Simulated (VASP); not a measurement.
A run of VASP 6.6.1:

INCAR

```
ALGO = Normal ; EDIFF = 1E-6
ENCUT = 500 ; GGA = PS
GGA_COMPAT = F ; ISIF = 2
ISMEAR = 0 ; LASPH = T
LCHARG = F ; LREAL = F
LWAVE = F ; NBANDS = 10
NELM = 120 ; PREC = Accurate
SIGMA = 0.15
```

KPOINTS

```
k-points
0
Gamma
  10 10 10
```

The input POSCAR:

```
Al
1.0
    0.0000000000     -3.2128780077      0.0000000000
   -3.2128780077      0.0000000000      0.0000000000
    0.0000000000      0.0000000000     -3.2128780077
Al
2
Direct
    0.4999166723      0.4999047885      0.5000426530
    0.0000833277      0.0000952115     -0.0000426530
```

Potentials or basis: VASP PAW PBE potentials, release 64 (Al).

Launch:

```sh
$ cat potpaw_PBE.64/Al/POTCAR > POTCAR
$ mpirun -np 1 vasp_std > vasp.out
```

Hardware: 1 thread of Intel(R) Xeon(R) Processor (Emerald Rapids), with other jobs on the host.

How long does it take, and how much memory?

Wall time 42 s on 1 thread of Intel(R) Xeon(R) Processor (Emerald Rapids), with other jobs on the host, peak memory 0.23 GiB. Counts: scf iterations 11, k points 504.
